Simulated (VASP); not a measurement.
**HfSi: single point with r2SCAN**

HfSi:

```
Hf Si
1.0
     3.27144    0.00000    0.00000
     0.00000    3.27144    0.00000
     0.00000    0.00000    3.27144
Hf Si
1 1
Cartesian
  0.0000 0.0000 0.0000
  1.6357 1.6357 1.6357
```

* Program: VASP 6.6.1
* Task: single point
* Functional: r2SCAN
* Potentials or basis: VASP PAW PBE potentials, release 64 (Hf_pv, Si)
* Cutoff: 550 eV
* k mesh: 10 × 10 × 10
* Occupations: methfessel-paxton, width 0.15 eV
* Spin: no spin polarisation

```yaml
Pressure: -0.3 GPa
Band_gap_on_the_k_mesh: zero (bands 7 and 8 overlap by 2.43 eV)
```

Levels at points of the mesh, in eV from the Fermi level:
```tsv
k point	band 3	band 4	band 5	band 6	band 7	band 8	band 9	band 10	band 11	band 12
(0.00, 0.00, 0.00)	-31.58	-11.89	-2.01	-2.01	1.96	1.96	1.96	3.98	3.98	3.98
(0.50, 0.00, 0.00)	-31.54	-8.62	-7.02	-0.60	-0.47	-0.47	4.64	5.34	5.85	8.59
(0.50, 0.50, 0.00)	-31.51	-8.25	-3.42	-3.42	-2.27	1.54	1.54	4.21	5.39	6.26
(0.50, 0.50, 0.50)	-31.84	-4.94	-4.94	-4.94	-4.59	3.33	3.33	3.33	6.45	6.45
```

Run time: 92 s on 1 thread of Intel Xeon 8481C, with other jobs on the host, peak memory 0.18 GiB.

Caveat: the PAW data sets were made with another functional, which shifts forces and pressure a little; spin-orbit coupling is left out, which moves the levels of the heavy elements.
